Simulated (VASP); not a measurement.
Input of a VASP 6.6.1 run:

File INCAR:

```
  PREC = Accurate
  ENCUT = 520
  EDIFF = 1E-7
  ISMEAR = -1
  SIGMA = 0.1
  LREAL = F
  LASPH = T
  NELM = 150
  ALGO = Normal
  ISIF = 2
  LWAVE = F
  LCHARG = F
  ISPIN = 2
  MAGMOM = 0.1 0.1 0 0
  LORBIT = 11
  LMAXMIX = 4
  LDAU = T
  LDAUTYPE = 2
  LDAUL = 2 -1
  LDAUU = 6.1 0
  LDAUJ = 0 0
  LDAUPRINT = 1
  GGA = PE
  NBANDS = 29
```

KPOINTS

```
Automatic mesh
0
Gamma
  8 8 5
```

File POSCAR:

```
CuO
1.0
    2.3416000000     -1.7144000000      0.0000000000
    2.3416000000      1.7144000000      0.0000000000
   -0.8297400000      0.0000000000      5.0621500000
Cu O
2 2
Direct
    0.0000000000      0.5000000000      0.0000000000
    0.5000000000      0.0000000000      0.5000000000
    0.5719000000      0.4281000000      0.2500000000
    0.4281000000      0.5719000000      0.7500000000
```

Potentials or basis: VASP PAW PBE potentials, release 64 (Cu, O).

Launch:

```console
$ cat potpaw_PBE.64/Cu/POTCAR potpaw_PBE.64/O/POTCAR > POTCAR
$ mpirun -np 1 vasp_std > vasp.out
```

Problem. Estimate the largest force.

Solution. 0.051 eV/Å.

Problem. Predict the band gap on the k mesh.

Solution. Zero (filled and empty bands overlap).

Problem. What does it give for the pressure?

Solution. 2.3 GPa.

Problem. Estimate the net moment.

Solution. 0.00 μB per cell.

Forces in eV/Å, atoms in the order of the input:
```
Cu   0.000  0.000  0.000
Cu   0.000  0.000  0.000
O    0.000  0.051  0.000
O    0.000 -0.051  0.000
```

Run time: the PBE+U single point behind this (4 atoms in its input) took 2.8 min (wall time) on one MPI rank of virtual AMD Turin. The host was shared with other jobs.
